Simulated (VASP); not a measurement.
BeBr: relaxation of cell and atoms with PBE

BeBr:

```xyz
2
Lattice="3.4884 0.0000 0.0000 0.0000 3.4884 0.0000 0.0000 0.0000 3.4884" Properties=species:S:1:pos:R:3 pbc="T T T"
Be    0.0000    0.0000    0.0000
Br    1.7442    1.7442    1.7442
```

```json
{
 "Program": "VASP 6.6.1",
 "Task": "relaxation of cell and atoms",
 "Functional": "PBE",
 "Potentials or basis": "VASP PAW PBE potentials, release 64 (Be, Br)",
 "Cutoff": "600 eV",
 "k mesh": "5 × 5 × 5",
 "Occupations": "fermi-dirac, width 0.1 eV",
 "Spin": "no spin polarisation",
 "Dipole correction": "no",
 "Further INCAR settings": "ALGO = Normal; EDIFF = 1e-07; IBRION = 2; EDIFFG = -0.01; NSW = 60; ISIF = 3"
}
```

```json
{
  "Relaxed volume": "16.87 Å³/atom",
  "Relaxed cell": "a = 3.231 Å, b = 3.231 Å, c = 3.231 Å, α = 90.00°, β = 90.00°, γ = 90.00°",
  "Space group after relaxing (to 0.1 Å)": "Pm-3m (No. 221)",
  "Energy gained by relaxing": "79.5 meV/atom",
  "Ionic steps": "7",
  "Pressure after relaxing": "0.0 GPa",
  "Band gap on the k mesh": "zero (an odd number of electrons rules out a gap without spin polarisation)"
}
```

Step by step:
```tsv
step	energy change (eV)	largest force (eV/Å)	pressure (GPa)	volume (Å³)
1	0.0000	0.0000	-4.34	42.45
2	-0.0784	0.0000	-3.21	39.01
3	-0.1484	0.0000	2.57	32.35
4	-0.1526	0.0000	-1.68	34.91
5	-0.1590	0.0000	-0.17	33.84
6	-0.1590	0.0000	0.10	33.68
7	-0.1591	0.0000	-0.02	33.74
```

Final structure:
```
CELL_PARAMETERS angstrom
3.23140 0.00000 0.00000
0.00000 3.23140 0.00000
0.00000 0.00000 3.23140
ATOMIC_POSITIONS crystal
Be 0.00000 0.00000 0.00000
Br 0.50000 0.50000 0.50000
```

Levels at points of the mesh, in eV from the Fermi level:
```tsv
k point	band 2	band 3	band 4	band 5	band 6	band 7
(0.00, 0.00, 0.00)	-3.75	-3.75	-3.75	-2.12	4.39	4.39
```

Run time: 39 s on 1 thread of Intel(R) Xeon(R) Processor (Emerald Rapids), on a shared host, peak memory 0.16 GiB.

Caveat: the k points lie up to 0.39 Å⁻¹ apart in the final cell, too coarse for converged energies and pressures of a metal; the volume moved by over 15 % at a fixed basis, so the end points are rough; an odd number of electrons without spin polarisation forces a metal; a magnetic or distorted state may lie lower.
